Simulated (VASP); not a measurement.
# SiC in VASP: single point with PBE+D4

Aim: the single point of SiC with PBE+D4.

Program: VASP 6.6.1. These are calculated values, not measurements. Logs are shortened: lines on timing, memory, paths and dates and some standing lists are left out, and cuts for length are marked.

### Step 1. The cell of the first run

The cell holds a slab with vacuum, 2 atoms: a = 3.159 Å, b = 3.159 Å, c = 18.200 Å, α = 90.00°, β = 90.00°, γ = 120.00°.

### Step 2. Single point, PBE+D4

INCAR

```
PREC = Accurate
ENCUT = 520
EDIFF = 1E-6
ISMEAR = 0
SIGMA = 0.04
LREAL = False
LASPH = True
NELM = 120
ALGO = Normal
ISIF = 2
LWAVE = False
LCHARG = False
LDIPOL = True
IDIPOL = 3
DIPOL = 0.5 0.5 0.601
GGA = PE
IVDW = 13
NBANDS = 11
GGA_COMPAT = False
NELMDL = -8
```

KPOINTS

```
regular mesh
0
Gamma
  12 12 1
```

POSCAR

```
SiC
1.0
    3.1593951481      0.0000000000      0.0000000000
   -1.5796975741      2.7361164589      0.0000000000
    0.0000000000      0.0000000000     18.2000000000
Si C
1 1
Direct
    0.0000000000      0.0000000000      0.6010739057
    0.6666666667      0.3333333333      0.6014732184
```

Potentials or basis: VASP PAW PBE potentials, release 64 (Si, C).

Started as:

```
$ cat potpaw_PBE.64/Si/POTCAR potpaw_PBE.64/C/POTCAR > POTCAR
$ mpirun -np 1 vasp_std > vasp.out
```

OUTCAR:

```text
PREC = Accurate
   ENCUT = 520
   EDIFF = 1E-6
   ISMEAR = 0
   LREAL = False
   LASPH = True
   NELM = 120
   ISIF = 2
   GGA = PE
   IVDW = 13
   NELMDL = -8

 ion  position               nearest neighbor table
   1  0.000  0.000  0.601-   2 1.82   2 1.82   2 1.82
   2  0.667  0.333  0.601-   1 1.82   1 1.82   1 1.82

  LATTYP: Found a hexagonal cell.
 ALAT       =     3.1593951481
 C/A-ratio  =     5.7605962999

  Lattice vectors:

 A1 = (   3.1593951481,   0.0000000000,   0.0000000000)
 A2 = (  -1.5796975741,   2.7361164589,   0.0000000000)
 A3 = (   0.0000000000,   0.0000000000,  18.2000000000)

Analysis of symmetry for initial positions (statically):
=====================================================================
 Subroutine PRICEL returns:
 Original cell was already a primitive cell.

 Routine SETGRP: Setting up the symmetry group for a
 hexagonal supercell.

 Subroutine GETGRP returns: Found  6 space group operations
 (whereof  6 operations were pure point group operations)
 out of a pool of 24 trial point group operations.

The static configuration has the point symmetry C_3v.

Analysis of symmetry for dynamics (positions and initial velocities):
=====================================================================
 Subroutine PRICEL returns:
 Original cell was already a primitive cell.

 Routine SETGRP: Setting up the symmetry group for a
 hexagonal supercell.

 Subroutine GETGRP returns: Found  6 space group operations
 (whereof  6 operations were pure point group operations)
 out of a pool of 24 trial point group operations.

The dynamic configuration has the point symmetry C_3v.

 Subroutine INISYM returns: Found  6 space group operations
 (whereof  6 operations are pure point group operations),
 and found     1 'primitive' translations

----------------------------------------------------------------------------------------

                                     Primitive cell

  volume of cell :     157.3294

  direct lattice vectors                    reciprocal lattice vectors
     3.159395148  0.000000000  0.000000000     0.316516280  0.182740760  0.000000000
    -1.579697574  2.736116459  0.000000000     0.000000000  0.365481519  0.000000000
     0.000000000  0.000000000 18.200000000     0.000000000  0.000000000  0.054945055

  length of vectors
     3.159395148  3.159395148 18.200000000     0.365481519  0.365481519  0.054945055

  position of ions in fractional coordinates (direct lattice)
     0.000000000  0.000000000  0.601073906
     0.666666667  0.333333333  0.601473218

  ion indices of the primitive-cell ions
   primitive index   ion index
                 1           1
                 2           2

----------------------------------------------------------------------------------------

 KPOINTS: regular mesh

Automatic generation of k-mesh.
 Grid dimensions read from file:
 generate k-points for:   12   12    1

 Generating k-lattice:

  Cartesian coordinates                     Fractional coordinates (reciprocal lattice)
     0.026376357  0.015228397  0.000000000     0.083333333  0.000000000  0.000000000
     0.000000000  0.030456793  0.000000000     0.000000000  0.083333333  0.000000000
     0.000000000  0.000000000  0.054945055     0.000000000  0.000000000  1.000000000

  Length of vectors
     0.030456793  0.030456793  0.054945055

  Shift w.r.t. Gamma in fractional coordinates (k-lattice)
     0.000000000  0.000000000  0.000000000

 Subroutine IBZKPT returns following result:
 ===========================================

 Found     19 irreducible k-points:

 Following reciprocal coordinates:
            Coordinates               Weight
  0.000000  0.000000  0.000000      1.000000
  0.083333  0.000000  0.000000      6.000000
  0.166667  0.000000  0.000000      6.000000
  0.250000  0.000000  0.000000      6.000000
  0.333333  0.000000  0.000000      6.000000
  0.416667  0.000000  0.000000      6.000000
[... 11 lines left out ...]
  0.333333  0.250000  0.000000     12.000000
  0.333333  0.333333  0.000000      2.000000
   k-points           NKPTS =     19   k-points in BZ     NKDIM =     19   number of bands    NBANDS=     11
   number of dos      NEDOS =    301   number of ions     NIONS =      2
   total plane-waves  NPLWV =  80640
   dimension x,y,z NGX =    24 NGY =   24 NGZ =  140
   dimension x,y,z NGXF=    48 NGYF=   48 NGZF=  280
   ions per type =               1   1
   NGX,Y,Z   is equivalent  to a cutoff of  12.63, 12.63, 12.79 a.u.
   NGXF,Y,Z  is equivalent  to a cutoff of  25.26, 25.26, 25.58 a.u.
 SYSTEM =  unknown system
   PREC   = accura    normal or accurate (medium, high low for compatibility)
   ISTART =      0    job   : 0-new  1-cont  2-samecut
   ICHARG =      2    charge: 1-file 2-atom 10-const
   ISPIN  =      1    spin polarized calculation?
   LNONCOLLINEAR =      F non collinear calculations
   LSORBIT =      F    spin-orbit coupling
   LASPH  =      T    aspherical Exc in radial PAW
   ENCUT  =  520.0 eV  38.22 Ry    6.18 a.u.   5.87  5.87 33.84*2*pi/ulx,y,z
   NELM   =    120;   NELMIN=  2; NELMDL= -8     # of ELM steps
   EDIFF  = 0.1E-05   stopping-criterion for ELM
   LREAL  =      F    real-space projection
   EDIFFG = 0.1E-04   stopping-criterion for IOM
   NSW    =      0    number of steps for IOM
   IBRION =     -1    ionic relax: 0-MD 1-quasi-New 2-CG
   NFREE  =      0    steps in history (QN), initial steepest desc. (CG)
   ISIF   =      2    stress and relaxation
   ISYM   =      2    0-nonsym 1-usesym 2-fastsym
   POTIM  = 0.5000    time-step for ionic-motion
   TEBEG  =    0.0;   TEEND  =   0.0 temperature during run
   PSTRESS=    0.0 pullay stress
   NELECT =       8.0000    total number of electrons
   NUPDOWN=      -1.0000    fix difference up-down
   EMIN   =  10.00;   EMAX   =-10.00  energy-range for DOS
   EFERMI =   0.00;   METHOD = LEGACY
   ISMEAR =     0;   SIGMA  =   0.04  broadening in eV -4-tet -1-fermi 0-gaus
   EFERMI_NEDOS =   21; number of points for ismear=-14 and -15
   IALGO  =     38    algorithm
   IMIX   =      4    mixing-type and parameters
     AMIX     =   0.40;   BMIX     =  1.00
     AMIX_MAG =   1.60;   BMIX_MAG =  1.00
  volume/ion in A,a.u.               =      78.66       530.86
  Fermi-wavevector in a.u.,A,eV,Ry     =   0.606506  1.146130  5.004891  0.367849
  Thomas-Fermi vector in A             =   1.660624
   LORBIT       =      0    0 simple, 1 ext, 2 COOP (PROOUT), +10 PAW based schemes
   GGA     = PE    functional components
   LHFCALC =     F    Hartree Fock is set to
   AEXX    =    0.0000 exact exchange contribution
   IVDW    =    13    specifies the selected vdW correction
   LEPSILON=     F    determine dielectric tensor
   LRPA    =     F    only Hartree local field effects (RPA)
 non-spin polarized calculation
 Gauss-broadening in eV      SIGMA  =   0.04
  energy-cutoff  :      520.00
  volume of cell :      157.33
 maximum number of plane-waves:      4260
 NGX is ok and might be reduce to    24
   NGX = 11   NGY = 11   NGZ = 67

 dipolmoment           0.000000      0.000000     -0.000000 electrons x Angstroem

 number of electron       8.0000001 magnetization

 dipolmoment           0.000000      0.000000      0.001622 electrons x Angstroem

 Free energy of the ion-electron system (eV)
  ---------------------------------------------------
  ext. energy  EPLUGINS =         0.00000000
  ---------------------------------------------------
  free energy    TOTEN  =       -14.00625513 eV

  energy without entropy =      -14.00625513  energy(sigma->0) =      -14.00625513

 E-fermi :  -3.0683     XC(G=0):  -2.3690

 val. band max:       -3.2834595592   @ k =   0.3333   0.3333   0.0000
 cond. band min:      -0.9244621670   @ k =   0.3333   0.3333   0.0000
 fundamental gap:      2.3589973922
 Fermi energy:        -3.0682794710

 k-point     1 :       0.0000    0.0000    0.0000
  band No.  band energies     occupation
      1     -16.7328      2.00000
      2      -6.8838      2.00000
      3      -4.6993      2.00000
      4      -4.6993      2.00000
      5      -0.3470      0.00000
      6       1.4774      0.00000
      7       1.7513      0.00000
      8       2.4703      0.00000
      9       3.1066      0.00000
     10       3.7871      0.00000
     11       3.7871      0.00000

 k-point     2 :       0.0833    0.0000    0.0000
  band No.  band energies     occupation
      1     -16.6238      2.00000
      2      -6.7695      2.00000
      3      -5.2076      2.00000
      4      -4.8309      2.00000
      5      -0.1370      0.00000
      6       1.5983      0.00000
      7       1.9077      0.00000
      8       2.6351      0.00000
      9       3.2022      0.00000
     10       3.5691      0.00000
     11       4.1348      0.00000

 k-point     3 :       0.1667    0.0000    0.0000
  band No.  band energies     occupation
      1     -16.3007      2.00000
      2      -6.4306      2.00000
      3      -6.4017      2.00000
      4      -5.1565      2.00000
      5       0.3016      0.00000
      6       1.9229      0.00000
      7       2.2196      0.00000
      8       2.6788      0.00000
      9       3.3424      0.00000
     10       3.6716      0.00000
     11       4.4838      0.00000
[... 197 lines left out ...]
 k-point    18 :       0.3333    0.2500    0.0000
  band No.  band energies     occupation
      1     -13.5998      2.00000
      2     -10.5479      2.00000
      3      -8.3506      2.00000
      4      -3.5432      2.00000
      5      -0.7392      0.00000
      6       3.0983      0.00000
      7       3.9295      0.00000
      8       4.7960      0.00000
      9       6.5068      0.00000
     10       6.8062      0.00000
     11       7.1921      0.00000

 k-point    19 :       0.3333    0.3333    0.0000
  band No.  band energies     occupation
      1     -13.3833      2.00000
      2     -10.5731      2.00000
      3      -8.7807      2.00000
      4      -3.2835      2.00000
      5      -0.9245      0.00000
      6       3.5567      0.00000
      7       3.5838      0.00000
      8       5.2289      0.00000
      9       6.9880      0.00000
     10       7.9105      0.00000
     11       8.0414      0.00000

------------------------ aborting loop because EDIFF is reached ----------------------------------------

 vacuum level on the upper side and lower side of the slab       (xc-potential included)        -0.159        -0.193

  DFT-D4 for vdW energy calculation

  Edisp (eV):   -0.33597

  FORCE on cell =-STRESS in cart. coord.  units (eV):
  Direction    XX          YY          ZZ          XY          YZ          ZX
  --------------------------------------------------------------------------------------
  -------------------------------------------------------------------------------------
  Total      -2.17947    -2.17947    -0.00665     0.00000     0.00000    -0.00000
  in kB     -22.19486   -22.19486    -0.06773     0.00000     0.00000    -0.00000
  external pressure =      -14.82 kB  Pullay stress =        0.00 kB

 VOLUME and BASIS-vectors are now :
 -----------------------------------------------------------------------------
  energy-cutoff  :      520.00
  volume of cell :      157.33
      direct lattice vectors                 reciprocal lattice vectors
     3.159395148  0.000000000  0.000000000     0.316516280  0.182740760  0.000000000
    -1.579697574  2.736116459  0.000000000     0.000000000  0.365481519  0.000000000
     0.000000000  0.000000000 18.200000000     0.000000000  0.000000000  0.054945055

 POSITION                                       TOTAL-FORCE (eV/Angst)
 -----------------------------------------------------------------------------------
      0.00000      0.00000     10.93955         0.000000     -0.000000      0.042633
      1.57970      0.91204     10.94681        -0.000000      0.000000     -0.042633
 -----------------------------------------------------------------------------------
    total drift:                                0.000000      0.000000      0.000044

  FREE ENERGIE OF THE ION-ELECTRON SYSTEM (eV)
  ---------------------------------------------------
  free  energy   TOTEN  =       -14.3422253222 eV

  energy  without entropy=      -14.3422253222  energy(sigma->0) =      -14.34222532

 vacuum level on the upper side and lower side of the slab         1.678         1.643
```

Run time: 61 s. Hardware: 1 thread of Intel Xeon Platinum 8259CL at 2.50GHz (Skylake/Cascade Lake), shared host; peak memory 0.26 GiB.

What came out:

- Free energy: -14.3422 eV
- Largest force: 0.043 eV/Å
- Band gap on the k mesh: 2.36 eV
- Dispersion energy per atom: -0.168 eV

Forces in eV/Å, atoms in the order of the input:
```
Si   0.000  0.000  0.043
C    0.000  0.000 -0.043
```

Levels at points of the mesh, in eV from the valence-band top:
```tsv
k point	band 1	band 2	band 3	band 4	band 5	band 6	band 7	band 8	band 9
(0.00, 0.00, 0.00)	-13.45	-3.60	-1.42	-1.42	2.94	4.76	5.03	5.75	6.39
(0.50, 0.00, 0.00)	-10.66	-7.78	-2.89	-0.68	2.42	3.49	7.81	8.95	9.22
```
